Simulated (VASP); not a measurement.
# SnS4: single point with PBE

The system is SnS4.

```
CELL_PARAMETERS angstrom
-3.07281 3.07281 3.07281
3.07281 -3.07281 3.07281
3.07281 3.07281 -3.07281
ATOMIC_POSITIONS crystal
Sn 0.00000 0.00000 0.00000
S 0.50000 0.50000 0.50000
S 0.50000 0.00000 0.00000
S 0.00000 0.00000 0.50000
S 0.00000 0.50000 0.00000
```

The cell was generated, and may not be a known phase.

```yaml
Program: VASP 6.6.1
Task: single point
Functional: PBE
Potentials_or_basis: VASP PAW PBE potentials, release 64 (Sn_d, S)
Cutoff: 520 eV
k_mesh: 10 × 10 × 10
Occupations: gaussian, width 0.1 eV
Spin: no spin polarisation
Dipole_correction: no
Further_INCAR_settings: ALGO = Normal; EDIFF = 1e-06; NBANDS = 27
```

```
Pressure               : 0.0 GPa
Band gap on the k mesh : zero (bands 19 and 20 overlap by 2.16 eV)
```

Levels at points of the mesh, in eV from the Fermi level:
```
           k point  band 16  band 17  band 18  band 19  band 20  band 21  band 22  band 23
(0.00, 0.00, 0.00)    -3.36    -0.07    -0.07    -0.07     0.41     1.60     1.60     4.28
(0.50, 0.00, 0.00)    -2.02    -1.90    -1.12    -1.09     0.63     0.74     1.11     2.78
(0.50, 0.50, 0.50)     0.45     0.45     0.45     1.02     1.02     1.02     2.22     2.22
```

Run time: 71 s on 1 thread of Intel Xeon 8481C, with other jobs on the host, peak memory 0.31 GiB.

Caveat: spin-orbit coupling is left out, which moves the levels of the heavy elements.
